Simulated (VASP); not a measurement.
A run of VASP 6.6.1:

The input INCAR:

```
  ALGO = Normal
  EDIFF = 1E-6
  ENCUT = 600
  GGA = PE
  GGA_COMPAT = False
  ISIF = 2
  ISMEAR = 0
  LASPH = True
  LCHARG = True
  LELF = True
  LREAL = False
  LVHAR = True
  LWAVE = False
  NBANDS = 31
  NELM = 120
  PREC = Accurate
  SIGMA = 0.01
```

The input KPOINTS:

```
k-points
0
Gamma
  6 6 4
```

File POSCAR:

```
HfO2
1.0
    3.4977019408      0.0000000000      0.0000000000
    0.0000000000      3.4977019408      0.0000000000
    0.0000000000      0.0000000000      5.0841854013
Hf O
2 4
Direct
    0.5000000000      0.5000000000      0.5000000000
    0.0000000000      0.0000000000      0.0000000000
    0.0000000000      0.5000000000      0.6972080000
    0.5000000000      0.0000000000      0.8027920000
    0.5000000000      0.0000000000      0.3027920000
    0.0000000000      0.5000000000      0.1972080000
```

Potentials or basis: VASP PAW PBE potentials, release 64 (Hf_pv, O).

Launch:

```sh
$ cat potpaw_PBE.64/Hf_pv/POTCAR potpaw_PBE.64/O/POTCAR > POTCAR
$ mpirun -np 1 vasp_std > vasp.out
```

Hardware: 1 thread of Intel(R) Xeon(R) Processor (Emerald Rapids), on a shared host.

Problem. How long does it take, and how much memory?

Solution. It took 66 s on 1 thread of Intel(R) Xeon(R) Processor (Emerald Rapids), on a shared host, peak memory 0.21 GiB. Counts: scf iterations 14, k points 30.
